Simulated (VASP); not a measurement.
Set up this calculation in VASP 6.6.1, as the native input.

```yaml
Task: single point
Functional: PBE
Potentials_or_basis: VASP PAW PBE potentials, release 64 (Ge_d, W_sv)
Cutoff: 500 eV
k_mesh: 7 × 7 × 5
Occupations: gaussian, width 0.2 eV
Spin: no spin polarisation
Dipole_correction: no
Further_INCAR_settings: ALGO = Normal; EDIFF = 1e-06; NBANDS = 21
```

The structure of GeW lies in POSCAR:

```
GeW
1.0
    2.5512842259     -2.5518695599      0.0000000000
    2.5512842259      2.5518695599      0.0000000000
    0.0000000000      0.0000000000      2.7767733011
Ge W
1 1
Direct
    0.0000000000      0.0000000000      0.0000000000
    0.5000000000      0.5000000000      0.0000000000
```

The cell was generated, and may not be a known phase.

One way to write it, as run:

INCAR

```
ALGO = Normal
EDIFF = 1E-6
ENCUT = 500
GGA = PE
GGA_COMPAT = F
ISIF = 2
ISMEAR = 0
LASPH = T
LCHARG = F
LREAL = F
LWAVE = F
NBANDS = 21
NELM = 120
PREC = Accurate
SIGMA = 0.2
```

KPOINTS

```
k-points
0
Gamma
  7 7 5
```

Potentials or basis: VASP PAW PBE potentials, release 64 (Ge_d, W_sv).

Run with:

```sh
$ cat potpaw_PBE.64/Ge_d/POTCAR potpaw_PBE.64/W_sv/POTCAR > POTCAR
$ mpirun -np 1 vasp_std > vasp.out
```

Results of the run:

```json
{"Pressure": "-0.1 GPa", "Band gap on the k mesh": "zero (bands 14 and 15 overlap by 2.24 eV)"}
```

Caveat: the k points lie up to 0.45 Å⁻¹ apart, too coarse for converged energies and pressures of a metal; spin-orbit coupling is left out, which moves the levels of the heavy elements.

Wall time 24 s on 1 thread of Intel(R) Xeon(R) Processor (Emerald Rapids), with other jobs on the host, peak memory 0.16 GiB.
